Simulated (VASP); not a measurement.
# Bi (Im-3m) in VASP: single point with r2SCAN+rVV10

Aim: the single point of Bi with r2SCAN+rVV10.

Program: VASP 6.6.1. These are calculated values, not measurements. Logs are shortened: lines on timing, memory, paths and dates and some standing lists are left out, and cuts for length are marked.

## Step 1: The cell of the first run

The structure is cubic, space group Im-3m (No. 229). The conventional cell has a = 3.963 Å, b = 3.963 Å, c = 3.963 Å, α = 90.00°, β = 90.00°, γ = 90.00°. Within 4.5 Å of Bi (site symmetry m-3m) lie 14 Bi at 3.43 to 3.96 Å.

This isn't the form of Bi at room conditions, which is rhombohedral.

## Step 2: Single point, r2SCAN+rVV10

Contents of POSCAR:

```
Bi
1.0
   -1.9814305318      1.9814305318      1.9814305318
    1.9814305318     -1.9814305318      1.9814305318
    1.9814305318      1.9814305318     -1.9814305318
Bi
1
Direct
    0.0000000000      0.0000000000      0.0000000000
```

Contents of INCAR.step1:

```
SYSTEM = Bi
  PREC = Accurate
  ENCUT = 550
  ISMEAR = 0
  SIGMA = 0.1
  LREAL = .FALSE.
  LASPH = .TRUE.
  NELM = 120
  NBANDS = 14
  GGA = PE
  ALGO = Normal
  EDIFF = 1E-5
  LWAVE = .TRUE.
  LCHARG = .FALSE.
  GGA_COMPAT = .FALSE.
```

Contents of INCAR.step2:

```
SYSTEM = Bi
  PREC = Accurate
  ENCUT = 550
  EDIFF = 1E-6
  ISMEAR = 0
  SIGMA = 0.1
  LREAL = .FALSE.
  LASPH = .TRUE.
  NELM = 120
  ALGO = Normal
  ISIF = 2
  LWAVE = .FALSE.
  LCHARG = .FALSE.
  METAGGA = R2SCAN
  LMIXTAU = .TRUE.
  LUSE_VDW = .TRUE.
  IVDW_NL = 2
  BPARAM = 11.95
  CPARAM = 0.0093
  NBANDS = 14
  ISTART = 1
  GGA_COMPAT = .FALSE.
```

Contents of KPOINTS:

```
regular mesh
0
G
  6 6 6
  0 0 0
```

Potentials or basis: VASP PAW PBE potentials, release 64 (Bi_d).

Command:

```console
> cat potpaw_PBE.64/Bi_d/POTCAR > POTCAR
> cp INCAR.step1 INCAR
> mpirun -np 1 vasp_std > vasp.out
> cp INCAR.step2 INCAR
> mpirun -np 1 vasp_std > vasp.out
```

OUTCAR:

```text
SYSTEM = Bi
   PREC = Accurate
   ENCUT = 550
   EDIFF = 1E-6
   ISMEAR = 0
   LREAL = .FALSE.
   LASPH = .TRUE.
   NELM = 120
   ISIF = 2
   METAGGA = R2SCAN
   IVDW_NL = 2
   BPARAM = 11.95
   ISTART = 1

 ion  position               nearest neighbor table
   1  0.000  0.000  0.000-

  LATTYP: Found a body centered cubic cell.
 ALAT       =     3.9628610636

  Lattice vectors:

 A1 = (  -1.9814305318,   1.9814305318,   1.9814305318)
 A2 = (   1.9814305318,  -1.9814305318,   1.9814305318)
 A3 = (   1.9814305318,   1.9814305318,  -1.9814305318)

Analysis of symmetry for initial positions (statically):
=====================================================================
 Subroutine PRICEL returns:
 Original cell was already a primitive cell.

 Routine SETGRP: Setting up the symmetry group for a
 body centered cubic supercell.

 Subroutine GETGRP returns: Found 48 space group operations
 (whereof 48 operations were pure point group operations)
 out of a pool of 48 trial point group operations.

The static configuration has the point symmetry O_h .

Analysis of symmetry for dynamics (positions and initial velocities):
=====================================================================
 Subroutine PRICEL returns:
 Original cell was already a primitive cell.

 Routine SETGRP: Setting up the symmetry group for a
 body centered cubic supercell.

 Subroutine GETGRP returns: Found 48 space group operations
 (whereof 48 operations were pure point group operations)
 out of a pool of 48 trial point group operations.

The dynamic configuration has the point symmetry O_h .

 Subroutine INISYM returns: Found 48 space group operations
 (whereof 48 operations are pure point group operations),
 and found     1 'primitive' translations

----------------------------------------------------------------------------------------

                                     Primitive cell

  volume of cell :      31.1169

  direct lattice vectors                    reciprocal lattice vectors
    -1.981430532  1.981430532  1.981430532     0.000000000  0.252342937  0.252342937
     1.981430532 -1.981430532  1.981430532     0.252342937  0.000000000  0.252342937
     1.981430532  1.981430532 -1.981430532     0.252342937  0.252342937  0.000000000

  length of vectors
     3.431938353  3.431938353  3.431938353     0.356866804  0.356866804  0.356866804

  position of ions in fractional coordinates (direct lattice)
     0.000000000  0.000000000  0.000000000

  ion indices of the primitive-cell ions
   primitive index   ion index
                 1           1

----------------------------------------------------------------------------------------

 KPOINTS: regular mesh

Automatic generation of k-mesh.
 Grid dimensions read from file:
 generate k-points for:    6    6    6

 Generating k-lattice:

  Cartesian coordinates                     Fractional coordinates (reciprocal lattice)
     0.000000000  0.042057156  0.042057156     0.166666667  0.000000000  0.000000000
     0.042057156  0.000000000  0.042057156     0.000000000  0.166666667  0.000000000
     0.042057156  0.042057156  0.000000000     0.000000000  0.000000000  0.166666667

  Length of vectors
     0.059477801  0.059477801  0.059477801

  Shift w.r.t. Gamma in fractional coordinates (k-lattice)
     0.000000000  0.000000000  0.000000000

 Subroutine IBZKPT returns following result:
 ===========================================

 Found     16 irreducible k-points:

 Following reciprocal coordinates:
            Coordinates               Weight
  0.000000  0.000000  0.000000      1.000000
  0.166667  0.000000  0.000000     12.000000
  0.333333  0.000000  0.000000     12.000000
  0.500000  0.000000  0.000000      6.000000
  0.166667  0.166667  0.000000     24.000000
  0.333333  0.166667 -0.000000     48.000000
[... 8 lines left out ...]
  0.500000  0.500000  0.333333     12.000000
  0.500000  0.500000  0.500000      1.000000
   k-points           NKPTS =     16   k-points in BZ     NKDIM =     16   number of bands    NBANDS=     14
   number of dos      NEDOS =    301   number of ions     NIONS =      1
   total plane-waves  NPLWV =  21952
   dimension x,y,z NGX =    28 NGY =   28 NGZ =   28
   dimension x,y,z NGXF=    56 NGYF=   56 NGZF=   56
   ions per type =               1
   NGX,Y,Z   is equivalent  to a cutoff of  13.56, 13.56, 13.56 a.u.
   NGXF,Y,Z  is equivalent  to a cutoff of  27.13, 27.13, 27.13 a.u.
 SYSTEM =  Bi
   PREC   = accura    normal or accurate (medium, high low for compatibility)
   ISTART =      1    job   : 0-new  1-cont  2-samecut
   ICHARG =      0    charge: 1-file 2-atom 10-const
   ISPIN  =      1    spin polarized calculation?
   LNONCOLLINEAR =      F non collinear calculations
   LSORBIT =      F    spin-orbit coupling
   LASPH  =      T    aspherical Exc in radial PAW
   ENCUT  =  550.0 eV  40.42 Ry    6.36 a.u.   6.56  6.56  6.56*2*pi/ulx,y,z
   NELM   =    120;   NELMIN=  2; NELMDL=  0     # of ELM steps
   EDIFF  = 0.1E-05   stopping-criterion for ELM
   LREAL  =      F    real-space projection
   EDIFFG = 0.1E-04   stopping-criterion for IOM
   NSW    =      0    number of steps for IOM
   IBRION =     -1    ionic relax: 0-MD 1-quasi-New 2-CG
   NFREE  =      0    steps in history (QN), initial steepest desc. (CG)
   ISIF   =      2    stress and relaxation
   ISYM   =      2    0-nonsym 1-usesym 2-fastsym
   POTIM  = 0.5000    time-step for ionic-motion
   TEBEG  =    0.0;   TEEND  =   0.0 temperature during run
   PSTRESS=    0.0 pullay stress
   NELECT =      15.0000    total number of electrons
   NUPDOWN=      -1.0000    fix difference up-down
   EMIN   =  10.00;   EMAX   =-10.00  energy-range for DOS
   EFERMI =   0.00;   METHOD = LEGACY
   ISMEAR =     0;   SIGMA  =   0.10  broadening in eV -4-tet -1-fermi 0-gaus
   EFERMI_NEDOS =   21; number of points for ismear=-14 and -15
   IALGO  =     38    algorithm
   IMIX   =      4    mixing-type and parameters
     AMIX     =   0.40;   BMIX     =  1.00
     AMIX_MAG =   1.60;   BMIX_MAG =  1.00
  volume/ion in A,a.u.               =      31.12       209.99
  Fermi-wavevector in a.u.,A,eV,Ry     =   1.283630  2.425708 22.418388  1.647705
  Thomas-Fermi vector in A             =   2.415871
   LORBIT       =      0    0 simple, 1 ext, 2 COOP (PROOUT), +10 PAW based schemes
   METAGGA = R2SCAN    functional components
   LHFCALC =     F    Hartree Fock is set to
   AEXX    =    0.0000 exact exchange contribution
   IVDW_NL    =     2    kernel type
   BPARAM     =11.9500
   IVDW    =     0    specifies the selected vdW correction
   LEPSILON=     F    determine dielectric tensor
   LRPA    =     F    only Hartree local field effects (RPA)
 non-spin polarized calculation
 Gauss-broadening in eV      SIGMA  =   0.10
  energy-cutoff  :      550.00
  volume of cell :       31.12
 maximum number of plane-waves:       935
 NGX is ok and might be reduce to    28

 number of electron      14.9999994 magnetization

 Free energy of the ion-electron system (eV)
  ---------------------------------------------------
  ext. energy  EPLUGINS =         0.00000000
  ---------------------------------------------------
  free energy    TOTEN  =       -57.88286874 eV

  energy without entropy =      -57.87093251  energy(sigma->0) =      -57.87690062

 E-fermi :   7.4939     XC(G=0): -11.0909

 val. band max:        7.4840818798   @ k =   0.3333   0.1667   0.1667
 cond. band min:       7.9898072885   @ k =   0.1667   0.1667   0.1667
 fundamental gap:      0.5057254088
 Fermi energy:         7.4938727612

 k-point     1 :       0.0000    0.0000    0.0000
  band No.  band energies     occupation
      1     -15.8929      2.00000
      2     -15.8929      2.00000
      3     -15.8929      2.00000
      4     -15.7494      2.00000
      5     -15.7494      2.00000
      6      -6.3012      2.00000
      7      13.1710      0.00000
      8      13.1710      0.00000
      9      13.1710      0.00000
     10      17.9312      0.00000
     11      19.0793      0.00000
     12      19.0793      0.00000
     13      19.0793      0.00000
     14      19.9773      0.00000

 k-point     2 :       0.1667    0.0000    0.0000
  band No.  band energies     occupation
      1     -15.9039      2.00000
      2     -15.8753      2.00000
      3     -15.8352      2.00000
      4     -15.7612      2.00000
      5     -15.7519      2.00000
      6      -5.7692      2.00000
      7       9.5090      0.00000
      8      11.8413      0.00000
      9      12.7469      0.00000
     10      16.4806      0.00000
     11      17.3891      0.00000
     12      18.7857      0.00000
     13      20.0709      0.00000
     14      22.0024      0.00000

 k-point     3 :       0.3333    0.0000    0.0000
  band No.  band energies     occupation
      1     -15.9258      2.00000
      2     -15.8602      2.00000
      3     -15.7673      2.00000
      4     -15.7568      2.00000
      5     -15.7173      2.00000
      6      -4.2979      2.00000
      7       4.8813      2.00000
      8      10.0741      0.00000
      9      11.9126      0.00000
     10      14.8671      0.00000
     11      16.1887      0.00000
     12      19.8189      0.00000
     13      21.3570      0.00000
     14      25.6894      0.00000
[... 188 lines left out ...]
 k-point    15 :       0.5000    0.5000    0.3333
  band No.  band energies     occupation
      1     -15.8789      2.00000
      2     -15.8676      2.00000
      3     -15.7448      2.00000
      4     -15.7125      2.00000
      5     -15.6734      2.00000
      6      -1.5261      2.00000
      7       4.6217      2.00000
      8       6.4740      2.00000
      9       7.1290      2.00000
     10      13.0011      0.00000
     11      13.9582      0.00000
     12      21.8841      0.00000
     13      22.4260      0.00000
     14      25.8034      0.00000

 k-point    16 :       0.5000    0.5000    0.5000
  band No.  band energies     occupation
      1     -15.9026      2.00000
      2     -15.9026      2.00000
      3     -15.6788      2.00000
      4     -15.6788      2.00000
      5     -15.6788      2.00000
      6      -0.7288      2.00000
      7       5.8333      2.00000
      8       5.8333      2.00000
      9       5.8333      2.00000
     10      11.7966      0.00000
     11      11.7966      0.00000
     12      24.0500      0.00000
     13      26.5714      0.00000
     14      26.5714      0.00000

------------------------ aborting loop because EDIFF is reached ----------------------------------------

  FORCE on cell =-STRESS in cart. coord.  units (eV):
  Direction    XX          YY          ZZ          XY          YZ          ZX
  --------------------------------------------------------------------------------------
  -------------------------------------------------------------------------------------
  Total       -0.1012141     -0.1012141     -0.1012141     -0.0000000     -0.0000000      0.0000000
  in kB       -5.2114061     -5.2114061     -5.2114061     -0.0000000     -0.0000000      0.0000000
  external PRESSURE =      -5.2114061 kB  Pullay stress =       0.0000000 kB

 VOLUME and BASIS-vectors are now :
 -----------------------------------------------------------------------------
  energy-cutoff  :      550.00
  volume of cell :       31.12
      direct lattice vectors                 reciprocal lattice vectors
    -1.981430532  1.981430532  1.981430532     0.000000000  0.252342937  0.252342937
     1.981430532 -1.981430532  1.981430532     0.252342937  0.000000000  0.252342937
     1.981430532  1.981430532 -1.981430532     0.252342937  0.252342937  0.000000000

 POSITION                                       TOTAL-FORCE (eV/Angst)
 -----------------------------------------------------------------------------------
      0.00000      0.00000      0.00000         0.000000      0.000000     -0.000000
 -----------------------------------------------------------------------------------
    total drift:                               -0.000000     -0.000000     -0.000000

  FREE ENERGIE OF THE ION-ELECTRON SYSTEM (eV)
  ---------------------------------------------------
  free  energy   TOTEN  =       -57.8828687415 eV

  energy  without entropy=      -57.8709325078  energy(sigma->0) =      -57.87690062
```

It took 2.1 min on 1 thread of Intel Xeon (Emerald Rapids), shared host; peak memory 0.26 GiB.

What came out:

- Free energy: -57.8829 eV
- Pressure: -0.5 GPa
- Band gap on the k mesh: zero (an odd number of electrons rules out a gap without spin polarisation)

Levels at points of the mesh, in eV from the Fermi level:
```
           k point  band 5  band 6  band 7  band 8  band 9  band 10
(0.00, 0.00, 0.00)  -23.24  -13.80    5.68    5.68    5.68    10.44
(0.50, 0.00, 0.00)  -23.15  -10.54   -4.99    1.89    4.03     6.87
(0.50, 0.50, 0.50)  -23.17   -8.22   -1.66   -1.66   -1.66     4.30
```

Caveat: the k points lie up to 0.37 Å⁻¹ apart, too coarse for converged energies and pressures of a metal; the PAW data sets were made with another functional, which shifts forces and pressure a little; spin-orbit coupling is left out, which moves the levels of the heavy elements.

The gap in the log of VASP goes by the Fermi energy; the results here count the filled bands.